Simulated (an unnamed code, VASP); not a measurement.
# Mn: VASP beside the unnamed code

INCAR

```
ALGO     = Normal         # electronic algorithm
EDIFF    = 1E-7           # SCF threshold, eV
ENCUT    = 520            # plane-wave cutoff, eV
GGA      = RE             # functional
ISIF     = 2              # what is computed and relaxed
ISMEAR   = -1             # smearing method
ISPIN    = 2              # spin polarisation
LASPH    = True           # aspherical terms in the spheres
LCHARG   = False          # write CHGCAR
LMAXMIX  = 4              # l up to which the mixer works
LORBIT   = 11             # projections on sites
LREAL    = False          # projectors in reciprocal space
LWAVE    = False          # write WAVECAR
MAGMOM   = 2.479 -2.479   # initial moments
NBANDS   = 24             # bands
NELM     = 150            # most SCF steps
PREC     = Accurate       # precision mode
SIGMA    = 0.05           # smearing width, eV
```

The input KPOINTS:

```
k-points
0
Gamma
  13 13 13
```

POSCAR

```
Mn
1.0
    0.0000000000      2.5051066702      2.5051066702
    2.5051066702      0.0000000000      2.5051066702
    2.5051066702      2.5051066702      0.0000000000
Mn
2
Direct
    0.0000000000      0.0000000000      0.0000000000
    0.5000000000      0.5000000000      0.5000000000
```

Input for the unnamed code:

```yaml
crystal:
  lattice:
    - [0.0, 2.5051066702, 2.5051066702]
    - [2.5051066702, 0.0, 2.5051066702]
    - [2.5051066702, 2.5051066702, 0.0]
  atoms:
    - { symbol: Mn, position: [0.0, 0.0, 0.0], spin: 2.479 }
    - { symbol: Mn, position: [0.5, 0.5, 0.5], spin: -2.479 }
hamiltonian:
  xc: revpbe
  pseudopotentials:
    kind: paw
    paw:
      Mn: "pseudopotentials/Mn.paw"
basis:
  ecutwfc: 420
  fft_grid_basis: typed
kpoints:
  mp_grid: { grid: [13, 13, 13], shift: [0, 0, 0] }
magnetization:
  spin_polarized: true
scf:
  occupations: { method: fermi_dirac, width: 0.05 }
  lower_state_search: "off"
output:
  stress: true
```

Alike in both runs: task single point; functional revPBE; k mesh 13 × 13 × 13; occupations fermi-dirac, width 0.05 eV; collinear spin.

|  | VASP | unnamed code |
| --- | --- | --- |
| version | VASP 6.6.1 | unnamed code |
| potentials or method | VASP PAW PBE potentials, release 64 (Mn_pv) | plane waves (420 eV) with PAW, scalar-relativistic |
| plane-wave cutoff (eV) | 520 | 420 |
| valence electrons in the cell | 26 | 30 |

```csv
,VASP,unnamed code,unnamed code less VASP
pressure (GPa),-5.2,-5.4,-0.23
net moment per atom (μB),0.00,0.00,0.000
size of the moment on the site where the two differ most (μB),3.03,2.93,-0.093
```

VASP's potentials were made for PBE, not for revPBE. Site moments also hang on the region over which each program counts them. VASP's potentials hold 26 valence electrons a cell and the unnamed code's 30, so a difference there can come from the potentials and not from the codes.

Time and hardware:

- unnamed code: 2 s of wall time on 2 threads of an Intel Xeon Platinum 8375C (Ice Lake).

Each time is that of a single run on a host shared with other jobs, which can slow it. A time includes anything else that the run computed. The unnamed code was a development build.
